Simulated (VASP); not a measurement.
A run of VASP 6.6.1 is set up as follows.

Contents of INCAR:

```
ALGO = Normal ; EDIFF = 1E-7
EDIFFG = -0.08 ; ENCUT = 840
GGA = PE ; GGA_COMPAT = F
IBRION = 2 ; ISIF = 3
ISMEAR = 0 ; LASPH = T
LCHARG = F ; LREAL = F
LWAVE = F ; NELM = 120
NELMIN = 4 ; NSW = 36
PREC = Accurate ; SIGMA = 0.2
```

Contents of KPOINTS:

```
k-points
0
Gamma
  4 4 4
```

POSCAR

```
MgZn4O
1.0
   -2.7328877800      2.7328877800      3.2857987000
    2.7328877800     -2.7328877800      3.2857987000
    2.7328877800      2.7328877800     -3.2857987000
Mg Zn O
1 4 1
Direct
    0.5000000000      0.5000000000      0.0000000000
    0.7500000000      0.2500000000      0.5000000000
    0.4988544900      0.9988544900      0.5000000000
    0.0011455100      0.5011455100      0.5000000000
    0.2500000000      0.7500000000      0.5000000000
    0.0000000000      0.0000000000      0.0000000000
```

Potentials or basis: VASP PAW PBE potentials, release 64 (Mg_sv, Zn, O).

The run is started by

```bash
$ cat potpaw_PBE.64/Mg_sv/POTCAR potpaw_PBE.64/Zn/POTCAR potpaw_PBE.64/O/POTCAR > POTCAR
$ mpirun -np 1 vasp_std > vasp.out
```

What does it give for the relaxed cell?

a = 5.953 Å, b = 5.953 Å, c = 5.953 Å, α = 131.17°, β = 131.17°, γ = 71.54°.

Predict the band gap on the k mesh.

zero (bands 32 and 33 overlap by 0.90 eV).

What does it give for the relaxed volume?

19.49 Å³/atom.

What does it give for the space group after relaxing (to 0.1 Å)?

I4/mmm (No. 139).

Final structure:
```
Mg Zn O
1.0
    -2.46055    2.46055    4.82995
     2.46055   -2.46055    4.82995
     2.46055    2.46055   -4.82995
Mg Zn O
1 4 1
Direct
  0.50000 0.50000 0.00000
  0.75000 0.25000 0.50000
  0.49942 0.99942 0.50000
  0.00058 0.50058 0.50000
  0.25000 0.75000 0.50000
  0.00000 0.00000 0.00000
```

Caveat: the k points lie up to 0.36 Å⁻¹ apart in the final cell, too coarse for converged energies and pressures of a metal; the volume moved by over 15 % at a fixed basis, so the end points are rough.

Timing: the PBE cell relaxation behind this (6 atoms in its input) took 27 min (wall time) on one MPI rank of AMD EPYC 7R43 (Zen 3). The host was shared with other jobs.
